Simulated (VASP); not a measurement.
# Cr (P6_3/mmc) in VASP: single point with LDA

Aim: the single point of Cr with LDA.

All numbers are computed with VASP 6.6.1; they aren't measurements. Logs are shortened: lines on timing, memory, paths and dates and some standing lists are left out, and cuts for length are marked.

**1. The cell of the first run**

It takes space group P6_3/mmc (No. 194, hexagonal). The conventional cell has a = 2.334 Å, b = 2.334 Å, c = 4.164 Å, α = 90.00°, β = 90.00°, γ = 120.00°. Cr (site symmetry -6m2) has 12 Cr at 2.33 to 2.48 Å within 3.1 Å.

This isn't the form of Cr at room conditions, which is bcc.

**2. Single point, LDA (9.83 Å³/atom)**

Input file INCAR:

```
PREC = Accurate ; ENCUT = 700
EDIFF = 1E-6 ; ISMEAR = -1
SIGMA = 0.1 ; LREAL = False
LASPH = True ; NELM = 120
ALGO = Normal ; ISIF = 2
LWAVE = False ; LCHARG = False
GGA = CA ; NBANDS = 21
GGA_COMPAT = False
```

Input file KPOINTS:

```
Automatic mesh
0
Gamma
  17 17 8
```

Input file POSCAR:

```
Cr
1.0
    2.3343876559      0.0000000000      0.0000000000
   -1.1671938280      2.0216390123      0.0000000000
    0.0000000000      0.0000000000      4.1641237820
Cr
2
Direct
    0.3333333333      0.6666666667      0.2500000000
    0.6666666667      0.3333333333      0.7500000000
```

Potentials or basis: VASP PAW LDA potentials, release 64 (Cr_sv).

The run is started by

```console
cat potpaw_LDA.64/Cr_sv/POTCAR > POTCAR
mpirun -np 1 vasp_std > vasp.out
```

OUTCAR:

```text
PREC = Accurate
   ENCUT = 700
   EDIFF = 1E-6
   ISMEAR = -1
   LREAL = False
   LASPH = True
   NELM = 120
   ISIF = 2
   GGA = CA

 ion  position               nearest neighbor table
   1  0.333  0.667  0.250-   2 2.48   2 2.48   2 2.48   2 2.48   2 2.48   2 2.48
   2  0.667  0.333  0.750-   1 2.48   1 2.48   1 2.48   1 2.48   1 2.48   1 2.48

  LATTYP: Found a hexagonal cell.
 ALAT       =     2.3343876559
 C/A-ratio  =     1.7838184551

  Lattice vectors:

 A1 = (   2.3343876559,   0.0000000000,   0.0000000000)
 A2 = (  -1.1671938280,   2.0216390123,   0.0000000000)
 A3 = (   0.0000000000,   0.0000000000,   4.1641237820)

Analysis of symmetry for initial positions (statically):
=====================================================================
 Subroutine PRICEL returns:
 Original cell was already a primitive cell.

 Routine SETGRP: Setting up the symmetry group for a
 hexagonal supercell.

 Subroutine GETGRP returns: Found 24 space group operations
 (whereof 12 operations were pure point group operations)
 out of a pool of 24 trial point group operations.

The static configuration has the point symmetry D_3d.
 The point group associated with its full space group is D_6h.

Analysis of symmetry for dynamics (positions and initial velocities):
=====================================================================
 Subroutine PRICEL returns:
 Original cell was already a primitive cell.

 Routine SETGRP: Setting up the symmetry group for a
 hexagonal supercell.

 Subroutine GETGRP returns: Found 24 space group operations
 (whereof 12 operations were pure point group operations)
 out of a pool of 24 trial point group operations.

The dynamic configuration has the point symmetry D_3d.
 The point group associated with its full space group is D_6h.

 Subroutine INISYM returns: Found 24 space group operations
 (whereof 12 operations are pure point group operations),
 and found     1 'primitive' translations

----------------------------------------------------------------------------------------

                                     Primitive cell

  volume of cell :      19.6517

  direct lattice vectors                    reciprocal lattice vectors
     2.334387656  0.000000000  0.000000000     0.428377865  0.247324076  0.000000000
    -1.167193828  2.021639012  0.000000000     0.000000000  0.494648151  0.000000000
     0.000000000  0.000000000  4.164123782     0.000000000  0.000000000  0.240146560

  length of vectors
     2.334387656  2.334387656  4.164123782     0.494648151  0.494648151  0.240146560

  position of ions in fractional coordinates (direct lattice)
     0.333333333  0.666666667  0.250000000
     0.666666667  0.333333333  0.750000000

  ion indices of the primitive-cell ions
   primitive index   ion index
                 1           1
                 2           2

----------------------------------------------------------------------------------------

 KPOINTS: Automatic mesh

Automatic generation of k-mesh.
 Grid dimensions read from file:
 generate k-points for:   17   17    8

 Generating k-lattice:

  Cartesian coordinates                     Fractional coordinates (reciprocal lattice)
     0.025198698  0.014548475  0.000000000     0.058823529  0.000000000  0.000000000
     0.000000000  0.029096950  0.000000000     0.000000000  0.058823529  0.000000000
     0.000000000  0.000000000  0.030018320     0.000000000  0.000000000  0.125000000

  Length of vectors
     0.029096950  0.029096950  0.030018320

  Shift w.r.t. Gamma in fractional coordinates (k-lattice)
     0.000000000  0.000000000  0.000000000

 Subroutine IBZKPT returns following result:
 ===========================================

 Found    165 irreducible k-points:

 Following reciprocal coordinates:
            Coordinates               Weight
  0.000000  0.000000  0.000000      1.000000
  0.058824  0.000000  0.000000      6.000000
  0.117647 -0.000000  0.000000      6.000000
  0.176471  0.000000  0.000000      6.000000
  0.235294 -0.000000  0.000000      6.000000
  0.294118 -0.000000  0.000000      6.000000
[... 16 lines left out ...]
  0.411765  0.117647  0.000000     12.000000
  0.176471  0.176471  0.000000      6.000000
 [... further k-points ...]
   k-points           NKPTS =    165   k-points in BZ     NKDIM =    165   number of bands    NBANDS=     21
   number of dos      NEDOS =    301   number of ions     NIONS =      2
   total plane-waves  NPLWV =  14400
   dimension x,y,z NGX =    20 NGY =   20 NGZ =   36
   dimension x,y,z NGXF=    40 NGYF=   40 NGZF=   72
   ions per type =               2
   NGX,Y,Z   is equivalent  to a cutoff of  14.24, 14.24, 14.37 a.u.
   NGXF,Y,Z  is equivalent  to a cutoff of  28.49, 28.49, 28.74 a.u.
 SYSTEM =  unknown system
   PREC   = accura    normal or accurate (medium, high low for compatibility)
   ISTART =      0    job   : 0-new  1-cont  2-samecut
   ICHARG =      2    charge: 1-file 2-atom 10-const
   ISPIN  =      1    spin polarized calculation?
   LNONCOLLINEAR =      F non collinear calculations
   LSORBIT =      F    spin-orbit coupling
   LASPH  =      T    aspherical Exc in radial PAW
   ENCUT  =  700.0 eV  51.45 Ry    7.17 a.u.   5.04  5.04  8.98*2*pi/ulx,y,z
   NELM   =    120;   NELMIN=  2; NELMDL= -5     # of ELM steps
   EDIFF  = 0.1E-05   stopping-criterion for ELM
   LREAL  =      F    real-space projection
   EDIFFG = 0.1E-04   stopping-criterion for IOM
   NSW    =      0    number of steps for IOM
   IBRION =     -1    ionic relax: 0-MD 1-quasi-New 2-CG
   NFREE  =      0    steps in history (QN), initial steepest desc. (CG)
   ISIF   =      2    stress and relaxation
   ISYM   =      2    0-nonsym 1-usesym 2-fastsym
   POTIM  = 0.5000    time-step for ionic-motion
   TEBEG  =    0.0;   TEEND  =   0.0 temperature during run
   PSTRESS=    0.0 pullay stress
   NELECT =      28.0000    total number of electrons
   NUPDOWN=      -1.0000    fix difference up-down
   EMIN   =  10.00;   EMAX   =-10.00  energy-range for DOS
   EFERMI =   0.00;   METHOD = LEGACY
   ISMEAR =    -1;   SIGMA  =   0.10  broadening in eV -4-tet -1-fermi 0-gaus
   EFERMI_NEDOS =   21; number of points for ismear=-14 and -15
   IALGO  =     38    algorithm
   IMIX   =      4    mixing-type and parameters
     AMIX     =   0.40;   BMIX     =  1.00
     AMIX_MAG =   1.60;   BMIX_MAG =  1.00
  volume/ion in A,a.u.               =       9.83        66.31
  Fermi-wavevector in a.u.,A,eV,Ry     =   1.842160  3.481178 46.172117  3.393555
  Thomas-Fermi vector in A             =   2.894127
   LORBIT       =      0    0 simple, 1 ext, 2 COOP (PROOUT), +10 PAW based schemes
   GGA     = CA    functional components
   LHFCALC =     F    Hartree Fock is set to
   AEXX    =    0.0000 exact exchange contribution
   IVDW    =     0    specifies the selected vdW correction
   LEPSILON=     F    determine dielectric tensor
   LRPA    =     F    only Hartree local field effects (RPA)
 non-spin polarized calculation
  energy-cutoff  :      700.00
  volume of cell :       19.65
 maximum number of plane-waves:       844
   NGX = 11   NGY = 11   NGZ = 17

 number of electron      28.0000009 magnetization

 Free energy of the ion-electron system (eV)
  ---------------------------------------------------
  ext. energy  EPLUGINS =         0.00000000
  ---------------------------------------------------
  free energy    TOTEN  =       -20.22421555 eV

  energy without entropy =      -20.13401002  energy(sigma->0) =      -20.17911279

 E-fermi :  16.3817     XC(G=0): -15.0226

 val. band max:       16.3808720947   @ k =   0.1176  -0.0000   0.3750
 cond. band min:      16.3881171665   @ k =   0.0588   0.0000   0.0000
 fundamental gap:      0.0072450718
 Fermi energy:        16.3816825881

 k-point     1 :       0.0000    0.0000    0.0000
  band No.  band energies     occupation
      1     -54.4529      2.00000
      2     -54.1763      2.00000
      3     -26.7732      2.00000
      4     -25.4691      2.00000
      5     -25.2820      2.00000
      6     -25.2820      2.00000
[... 13 lines left out ...]
     20      19.1836      0.00000
     21      26.9256      0.00000

 k-point     2 :       0.0588    0.0000    0.0000
  band No.  band energies     occupation
      1     -54.4395      2.00000
      2     -54.1669      2.00000
      3     -26.7549      2.00000
      4     -25.4707      2.00000
      5     -25.3358      2.00000
      6     -25.2966      2.00000
[... 13 lines left out ...]
     20      19.7310      0.00000
     21      26.9186      0.00000

 k-point     3 :       0.1176   -0.0000    0.0000
  band No.  band energies     occupation
      1     -54.4006      2.00000
      2     -54.1400      2.00000
      3     -26.7015      2.00000
      4     -25.4897      2.00000
      5     -25.4762      2.00000
      6     -25.3714      2.00000
[... 13 lines left out ...]
     20      20.8484      0.00000
     21      26.9024      0.00000

 k-point     4 :       0.1765    0.0000    0.0000
  band No.  band energies     occupation
      1     -54.3406      2.00000
      2     -54.0996      2.00000
      3     -26.6173      2.00000
      4     -25.7225      2.00000
      5     -25.5994      2.00000
      6     -25.4876      2.00000
[... 13 lines left out ...]
     20      22.1495      0.00000
     21      26.8889      0.00000

 k-point     5 :       0.2353   -0.0000    0.0000
  band No.  band energies     occupation
      1     -54.2664      2.00000
      2     -54.0517      2.00000
      3     -26.5095      2.00000
      4     -26.0017      2.00000
      5     -25.8668      2.00000
      6     -25.5070      2.00000
[... 13 lines left out ...]
     20      23.5282      0.00000
     21      26.8923      0.00000
[... 382 lines left out ...]
     20      26.8817      0.00000
     21      27.1481      0.00000

 k-point    22 :       0.3529    0.1176    0.0000
  band No.  band energies     occupation
      1     -54.0324      2.00000
      2     -53.9285      2.00000
      3     -26.6819      2.00000
      4     -26.5102      2.00000
      5     -26.1197      2.00000
      6     -25.7674      2.00000
[... 13 lines left out ...]
     20      26.3699      0.00000
     21      28.2232      0.00000

 k-point    23 :       0.4118    0.1176    0.0000
  band No.  band energies     occupation
      1     -53.9983      2.00000
      2     -53.9183      2.00000
      3     -26.7718      2.00000
      4     -26.5843      2.00000
      5     -26.0483      2.00000
      6     -25.8033      2.00000
[... 13 lines left out ...]
     20      25.1593      0.00000
     21      29.2792      0.00000

 k-point    24 :       0.1765    0.1765    0.0000
  band No.  band energies     occupation
      1     -54.1686      2.00000
      2     -53.9932      2.00000
      3     -26.3595      2.00000
      4     -26.1970      2.00000
      5     -26.1874      2.00000
      6     -25.6108      2.00000
[... 13 lines left out ...]
     20      25.3969      0.00000
     21      27.2113      0.00000

 [... further k-points ...]

------------------------ aborting loop because EDIFF is reached ----------------------------------------

  FORCE on cell =-STRESS in cart. coord.  units (eV):
  Direction    XX          YY          ZZ          XY          YZ          ZX
  --------------------------------------------------------------------------------------
  -------------------------------------------------------------------------------------
  Total        5.7099774      5.7099774      5.1866939     -0.0000000      0.0000000     -0.0000000
  in kB      465.5268703    465.5268703    422.8642639     -0.0000000      0.0000000     -0.0000000
  external PRESSURE =     451.3060015 kB  Pullay stress =       0.0000000 kB

 VOLUME and BASIS-vectors are now :
 -----------------------------------------------------------------------------
  energy-cutoff  :      700.00
  volume of cell :       19.65
      direct lattice vectors                 reciprocal lattice vectors
     2.334387656  0.000000000  0.000000000     0.428377865  0.247324076  0.000000000
    -1.167193828  2.021639012  0.000000000     0.000000000  0.494648151  0.000000000
     0.000000000  0.000000000  4.164123782     0.000000000  0.000000000  0.240146560

 POSITION                                       TOTAL-FORCE (eV/Angst)
 -----------------------------------------------------------------------------------
     -0.00000      1.34776      1.04103         0.000000      0.000000      0.000000
      1.16719      0.67388      3.12309        -0.000000     -0.000000      0.000000
 -----------------------------------------------------------------------------------
    total drift:                               -0.000000      0.000000     -0.000000

  FREE ENERGIE OF THE ION-ELECTRON SYSTEM (eV)
  ---------------------------------------------------
  free  energy   TOTEN  =       -20.2242155481 eV

  energy  without entropy=      -20.1340100228  energy(sigma->0) =      -20.17911279
```

Wall time 42 s (1 thread of Intel Xeon 6975P-C (Granite Rapids), shared host); peak memory 0.19 GiB.

Results:

* Free energy: -20.2242 eV
* Pressure: 45.1 GPa
* Band gap on the k mesh: zero (bands 14 and 15 overlap by 1.67 eV)

Caveat: the cell stands under pressure; the run has no spin polarisation. Spin polarisation is off, so any magnetic state and its effect on volume and gap are missing.
